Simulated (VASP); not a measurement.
# Al in VASP: single point with PBEsol+D4

Aim: the single point of Al with PBEsol+D4.

All numbers are computed with VASP 6.6.1; they aren't measurements. Logs are shortened: lines on timing, memory, paths and dates and some standing lists are left out, and cuts for length are marked.

### 1 The cell of the first run

The cell holds a slab with vacuum, 16 atoms: a = 5.629 Å, b = 5.629 Å, c = 27.159 Å, α = 90.00°, β = 90.00°, γ = 120.00°.

### 2 Single point, PBEsol+D4

File INCAR:

```
SYSTEM = Al
PREC = Accurate
ENCUT = 400
EDIFF = 1E-6
ISMEAR = 1
SIGMA = 0.1
LREAL = .False.
LASPH = .True.
NELM = 120
ALGO = Normal
ISIF = 2
LWAVE = .False.
LCHARG = .False.
LDIPOL = .True.
IDIPOL = 3
DIPOL = 0.5 0.5 0.383
GGA = PS
IVDW = 13
NBANDS = 38
GGA_COMPAT = .False.
NELMDL = -8
```

File KPOINTS:

```
regular mesh
0
Gamma
  9 9 1
  0 0 0
```

File POSCAR:

```
Al
1.0
    0.0000000284      5.6290159447      0.0000000000
   -4.8748708206     -2.8145079477      0.0000000000
    0.0000000000      0.0000000000     27.1594718667
Al
16
Direct
    0.0000140206      0.0000040585      0.2547253459
   -0.0000099621      0.4999859794      0.2547253459
    0.5000000000      1.0000000000      0.2548001482
    0.4999959415      0.5000099621      0.2547253459
    0.3333777753      0.1666648690      0.3409745492
    0.3333351310      0.6667129063      0.3409745492
    0.8332870937      0.1666222247      0.3409745492
    0.8333333333      0.6666666667      0.3410087778
    0.6666940620      0.3332821414      0.4248343224
    0.6665880794      0.8333059380      0.4248343224
    0.1666666667      0.3333333333      0.4248154035
    0.1667178586      0.8334119206      0.4248343224
    0.0000291296      0.5000242293      0.5110674012
   -0.0000242293      0.0000049004      0.5110674012
    0.4999950996      0.4999708704      0.5110674012
    0.5000000000      0.0000000000      0.5111592394
```

Potentials or basis: VASP PAW PBE potentials, release 64 (Al).

Run with:

```console
> cat potpaw_PBE.64/Al/POTCAR > POTCAR
> mpirun -np 1 vasp_std > vasp.out
```

OUTCAR:

```text
SYSTEM = Al
   PREC = Accurate
   ENCUT = 400
   EDIFF = 1E-6
   ISMEAR = 1
   LREAL = .False.
   LASPH = .True.
   NELM = 120
   ISIF = 2
   GGA = PS
   IVDW = 13
   NELMDL = -8

 ion  position               nearest neighbor table
   1  0.000  0.000  0.255-   3 2.81   2 2.81   4 2.81   2 2.81   4 2.81   3 2.81   7 2.85   5 2.85
                             8 2.85
   2  1.000  0.500  0.255-   3 2.81   1 2.81   4 2.81   1 2.81   4 2.81   3 2.81   6 2.85   7 2.85
                             8 2.85
   3  0.500  0.000  0.255-   4 2.81   1 2.81   2 2.81   4 2.81   1 2.81   2 2.81   5 2.85   6 2.85
                             7 2.85
   4  0.500  0.500  0.255-   3 2.81   2 2.81   1 2.81   2 2.81   1 2.81   3 2.81   5 2.85   6 2.85
                             8 2.85
   5  0.333  0.167  0.341-  11 2.80  12 2.80   9 2.80   6 2.81   7 2.81   8 2.81   8 2.81   6 2.81
                             7 2.81   3 2.85   4 2.85   1 2.85
   6  0.333  0.667  0.341-  11 2.80  10 2.80  12 2.80   5 2.81   7 2.81   8 2.81   8 2.81   5 2.81
                             7 2.81   3 2.85   2 2.85   4 2.85
   7  0.833  0.167  0.341-  11 2.80   9 2.80  10 2.80   5 2.81   6 2.81   8 2.81   8 2.81   5 2.81
                             6 2.81   3 2.85   1 2.85   2 2.85
   8  0.833  0.667  0.341-  10 2.80   9 2.80  12 2.80   7 2.81   5 2.81   6 2.81   6 2.81   5 2.81
                             7 2.81   1 2.85   4 2.85   2 2.85
   9  0.667  0.333  0.425-   8 2.80   7 2.80   5 2.80  10 2.81  12 2.81  11 2.81  11 2.81  10 2.81
                            12 2.81  13 2.85  15 2.85  16 2.85
  10  0.667  0.833  0.425-   8 2.80   6 2.80   7 2.80   9 2.81  12 2.81  11 2.81  11 2.81   9 2.81
                            12 2.81  15 2.85  14 2.85  16 2.85
  11  0.167  0.333  0.425-   5 2.80   6 2.80   7 2.80  12 2.81  10 2.81   9 2.81   9 2.81  10 2.81
                            12 2.81  14 2.85  15 2.85  13 2.85
  12  0.167  0.833  0.425-   8 2.80   5 2.80   6 2.80  10 2.81   9 2.81  11 2.81  11 2.81  10 2.81
                             9 2.81  14 2.85  13 2.85  16 2.85
  13  0.000  0.500  0.511-  16 2.81  14 2.81  15 2.81  14 2.81  15 2.81  16 2.81   9 2.85  12 2.85
                            11 2.85
  14  1.000  0.000  0.511-  16 2.81  13 2.81  15 2.81  13 2.81  15 2.81  16 2.81  12 2.85  10 2.85
                            11 2.85
  15  0.500  0.500  0.511-  16 2.81  13 2.81  14 2.81  13 2.81  14 2.81  16 2.81  10 2.85   9 2.85
                            11 2.85
  16  0.500  0.000  0.511-  14 2.81  13 2.81  15 2.81  15 2.81  13 2.81  14 2.81  10 2.85   9 2.85
                            12 2.85

  LATTYP: Found a hexagonal cell.
 ALAT       =     5.6290159447
 C/A-ratio  =     4.8249058332

  Lattice vectors:

 A1 = (   0.0000000284,   5.6290159447,   0.0000000000)
 A2 = (  -4.8748708206,  -2.8145079477,   0.0000000000)
 A3 = (   0.0000000000,   0.0000000000,  27.1594718667)

Analysis of symmetry for initial positions (statically):
=====================================================================
 Subroutine PRICEL returns:
 Original cell was already a primitive cell.

 Routine SETGRP: Setting up the symmetry group for a
 hexagonal supercell.

 Subroutine GETGRP returns: Found  3 space group operations
 (whereof  1 operations were pure point group operations)
 out of a pool of 24 trial point group operations.

The static configuration has the point symmetry C_1 .
 The point group associated with its full space group is C_3 .

Analysis of symmetry for dynamics (positions and initial velocities):
=====================================================================
 Subroutine PRICEL returns:
 Original cell was already a primitive cell.

 Routine SETGRP: Setting up the symmetry group for a
 hexagonal supercell.

 Subroutine GETGRP returns: Found  3 space group operations
 (whereof  1 operations were pure point group operations)
 out of a pool of 24 trial point group operations.

The dynamic configuration has the point symmetry C_1 .
 The point group associated with its full space group is C_3 .

 Subroutine INISYM returns: Found  3 space group operations
 (whereof  1 operations are pure point group operations),
 and found     1 'primitive' translations

----------------------------------------------------------------------------------------

                                     Primitive cell

  volume of cell :     745.2756

  direct lattice vectors                    reciprocal lattice vectors
     0.000000028  5.629015945  0.000000000    -0.102566820  0.177650945  0.000000000
    -4.874870821 -2.814507948  0.000000000    -0.205133641  0.000000001  0.000000000
     0.000000000  0.000000000 27.159471867     0.000000000  0.000000000  0.036819567

  length of vectors
     5.629015945  5.629015945 27.159471867     0.205133641  0.205133641  0.036819567

  position of ions in fractional coordinates (direct lattice)
     0.000014021  0.000004058  0.254725346
     0.999990038  0.499985979  0.254725346
     0.500000000  1.000000000  0.254800148
     0.499995942  0.500009962  0.254725346
     0.333377775  0.166664869  0.340974549
     0.333335131  0.666712906  0.340974549
[... 8 lines left out ...]
     0.499995100  0.499970870  0.511067401
     0.500000000  1.000000000  0.511159239

  ion indices of the primitive-cell ions
   primitive index   ion index
                 1           1
                 2           2
                 3           3
                 4           4
                 5           5
                 6           6
[... 8 lines left out ...]
                15          15
                16          16

----------------------------------------------------------------------------------------

 KPOINTS: regular mesh

Automatic generation of k-mesh.
 Grid dimensions read from file:
 generate k-points for:    9    9    1

 Generating k-lattice:

  Cartesian coordinates                     Fractional coordinates (reciprocal lattice)
    -0.011396313  0.019738994  0.000000000     0.111111111  0.000000000  0.000000000
    -0.022792627  0.000000000  0.000000000    -0.000000000  0.111111111  0.000000000
     0.000000000  0.000000000  0.036819567     0.000000000  0.000000000  1.000000000

  Length of vectors
     0.022792627  0.022792627  0.036819567

  Shift w.r.t. Gamma in fractional coordinates (k-lattice)
     0.000000000  0.000000000  0.000000000

 Subroutine IBZKPT returns following result:
 ===========================================

 Found     15 irreducible k-points:

 Following reciprocal coordinates:
            Coordinates               Weight
  0.000000  0.000000  0.000000      1.000000
  0.111111  0.000000  0.000000      6.000000
  0.222222  0.000000  0.000000      6.000000
  0.333333  0.000000  0.000000      6.000000
  0.444444  0.000000  0.000000      6.000000
  0.111111  0.111111  0.000000      6.000000
  0.222222  0.111111  0.000000      6.000000
 -0.222222  0.333333  0.000000      6.000000
  0.333333  0.111111  0.000000      6.000000
 -0.333333  0.444444  0.000000      6.000000
  0.444444  0.111111  0.000000      6.000000
  0.222222  0.222222  0.000000      6.000000
  0.333333  0.222222  0.000000      6.000000
 -0.333333 -0.444444  0.000000      6.000000
  0.333333  0.333333  0.000000      2.000000
   k-points           NKPTS =     15   k-points in BZ     NKDIM =     15   number of bands    NBANDS=     38
   number of dos      NEDOS =    301   number of ions     NIONS =     16
   total plane-waves  NPLWV = 288000
   dimension x,y,z NGX =    40 NGY =   40 NGZ =  180
   dimension x,y,z NGXF=    80 NGYF=   80 NGZF=  360
   ions per type =              16
   NGX,Y,Z   is equivalent  to a cutoff of  11.81, 11.81, 11.02 a.u.
   NGXF,Y,Z  is equivalent  to a cutoff of  23.63, 23.63, 22.04 a.u.
 SYSTEM =  Al
   PREC   = accura    normal or accurate (medium, high low for compatibility)
   ISTART =      0    job   : 0-new  1-cont  2-samecut
   ICHARG =      2    charge: 1-file 2-atom 10-const
   ISPIN  =      1    spin polarized calculation?
   LNONCOLLINEAR =      F non collinear calculations
   LSORBIT =      F    spin-orbit coupling
   LASPH  =      T    aspherical Exc in radial PAW
   ENCUT  =  400.0 eV  29.40 Ry    5.42 a.u.   9.18  9.18 44.29*2*pi/ulx,y,z
   NELM   =    120;   NELMIN=  2; NELMDL= -8     # of ELM steps
   EDIFF  = 0.1E-05   stopping-criterion for ELM
   LREAL  =      F    real-space projection
   EDIFFG = 0.1E-04   stopping-criterion for IOM
   NSW    =      0    number of steps for IOM
   IBRION =     -1    ionic relax: 0-MD 1-quasi-New 2-CG
   NFREE  =      0    steps in history (QN), initial steepest desc. (CG)
   ISIF   =      2    stress and relaxation
   ISYM   =      2    0-nonsym 1-usesym 2-fastsym
   POTIM  = 0.5000    time-step for ionic-motion
   TEBEG  =    0.0;   TEEND  =   0.0 temperature during run
   PSTRESS=    0.0 pullay stress
   NELECT =      48.0000    total number of electrons
   NUPDOWN=      -1.0000    fix difference up-down
   EMIN   =  10.00;   EMAX   =-10.00  energy-range for DOS
   EFERMI =   0.00;   METHOD = LEGACY
   ISMEAR =     1;   SIGMA  =   0.10  broadening in eV -4-tet -1-fermi 0-gaus
   EFERMI_NEDOS =   21; number of points for ismear=-14 and -15
   IALGO  =     38    algorithm
   IMIX   =      4    mixing-type and parameters
     AMIX     =   0.40;   BMIX     =  1.00
     AMIX_MAG =   1.60;   BMIX_MAG =  1.00
  volume/ion in A,a.u.               =      46.58       314.34
  Fermi-wavevector in a.u.,A,eV,Ry     =   0.656220  1.240076  5.859008  0.430625
  Thomas-Fermi vector in A             =   1.727343
   LORBIT       =      0    0 simple, 1 ext, 2 COOP (PROOUT), +10 PAW based schemes
   GGA     = PS    functional components
   LHFCALC =     F    Hartree Fock is set to
   AEXX    =    0.0000 exact exchange contribution
   IVDW    =    13    specifies the selected vdW correction
   LEPSILON=     F    determine dielectric tensor
   LRPA    =     F    only Hartree local field effects (RPA)
 non-spin polarized calculation
 Methfessel and Paxton  Order N= 1 SIGMA  =   0.10
  energy-cutoff  :      400.00
  volume of cell :      745.28
 maximum number of plane-waves:     13566
 NGX is ok and might be reduce to    40

 dipolmoment           0.000000      0.000000      0.000034 electrons x Angstroem

 number of electron      48.0000000 magnetization

 dipolmoment           0.000000      0.000000     -0.000023 electrons x Angstroem

 Free energy of the ion-electron system (eV)
  ---------------------------------------------------
  ext. energy  EPLUGINS =         0.00000000
  ---------------------------------------------------
  free energy    TOTEN  =       -62.03132572 eV

  energy without entropy =      -62.02953640  energy(sigma->0) =      -62.03072928

 E-fermi :   0.1763     XC(G=0):  -4.2481

 val. band max:        0.1669363653   @ k =   0.3333   0.1111   0.0000
 cond. band min:       0.1986277670   @ k =   0.3333   0.0000   0.0000
 fundamental gap:      0.0316914017
 Fermi energy:         0.1763318317

 k-point     1 :       0.0000    0.0000    0.0000
  band No.  band energies     occupation
      1     -10.8425      2.00000
      2      -9.7339      2.00000
      3      -8.1362      2.00000
      4      -5.8490      2.00000
      5      -4.8123      2.00000
      6      -4.8113      2.00000
[... 28 lines left out ...]
     35       2.6195      0.00000
     36       2.6195      0.00000
[... 514 lines left out ...]
      5      -7.6901      2.00000
      6      -7.6897      2.00000
[... 28 lines left out ...]
     35       3.2418      0.00000
     36       3.2424      0.00000
 [bands above 36 left out]

------------------------ aborting loop because EDIFF is reached ----------------------------------------

 vacuum level on the upper side and lower side of the slab       (xc-potential included)        -0.098        -0.100

  DFT-D4 for vdW energy calculation

  Edisp (eV):   -2.42071

  FORCE on cell =-STRESS in cart. coord.  units (eV):
  Direction    XX          YY          ZZ          XY          YZ          ZX
  --------------------------------------------------------------------------------------
  -------------------------------------------------------------------------------------
  Total      -4.69164    -4.69164    -0.01113    -0.00000     0.00000     0.00000
  in kB     -10.08598   -10.08598    -0.02393    -0.00000     0.00000     0.00000
  external pressure =       -6.73 kB  Pullay stress =        0.00 kB

 VOLUME and BASIS-vectors are now :
 -----------------------------------------------------------------------------
  energy-cutoff  :      400.00
  volume of cell :      745.28
      direct lattice vectors                 reciprocal lattice vectors
     0.000000028  5.629015945  0.000000000    -0.102566820  0.177650945  0.000000000
    -4.874870821 -2.814507948  0.000000000    -0.205133641  0.000000001  0.000000000
     0.000000000  0.000000000 27.159471867     0.000000000  0.000000000  0.036819567

 POSITION                                       TOTAL-FORCE (eV/Angst)
 -----------------------------------------------------------------------------------
     -0.00002      0.00007      6.91821         0.000442     -0.000127      0.000564
     -2.43737      4.22175      6.91821        -0.000331     -0.000320      0.000564
      0.00000      2.81451      6.92024        -0.000000      0.000000     -0.006128
     -2.43748      1.40720      6.91821        -0.000112      0.000446      0.000564
     -0.81247      1.40751      9.26069        -0.001749     -0.003389     -0.000801
     -3.25014     -0.00012      9.26069         0.003809      0.000179     -0.000801
[... 8 lines left out ...]
     -2.43729      1.40731     13.88032        -0.000319      0.000004      0.000976
      0.00000      2.81451     13.88281         0.000000      0.000000     -0.004463
 -----------------------------------------------------------------------------------
    total drift:                               -0.000000     -0.000000      0.000056

  FREE ENERGIE OF THE ION-ELECTRON SYSTEM (eV)
  ---------------------------------------------------
  free  energy   TOTEN  =       -64.4520357244 eV

  energy  without entropy=      -64.4502464089  energy(sigma->0) =      -64.45143929

 vacuum level on the upper side and lower side of the slab         4.215         4.212
```

Wall time 11 min (1 thread of Intel Xeon Platinum 8375C at 2.90GHz (Ice Lake), shared host); peak memory 0.65 GiB.

Results:

```
Free energy                : -64.4520 eV
Largest force              : 0.006 eV/Å
Band gap on the k mesh     : zero (bands 24 and 25 overlap by 1.25 eV)
Dispersion energy per atom : -0.151 eV
```

Forces on the atoms (eV/Å):
```
Al   0.000  0.000  0.001
Al   0.000  0.000  0.001
Al   0.000  0.000 -0.006
Al   0.000  0.000  0.001
Al  -0.002 -0.003 -0.001
Al   0.004  0.000 -0.001
Al  -0.002  0.003 -0.001
Al   0.000  0.000 -0.006
Al   0.000 -0.001  0.004
Al  -0.001  0.000  0.004
Al   0.000  0.000  0.003
Al   0.001  0.001  0.004
Al   0.000  0.000  0.001
Al   0.000  0.000  0.001
Al   0.000  0.000  0.001
Al   0.000  0.000 -0.004
```

Caveat: the PAW data sets were made with another functional, which shifts forces and pressure a little.

The gap in the log of VASP goes by the Fermi energy; the results here count the filled bands.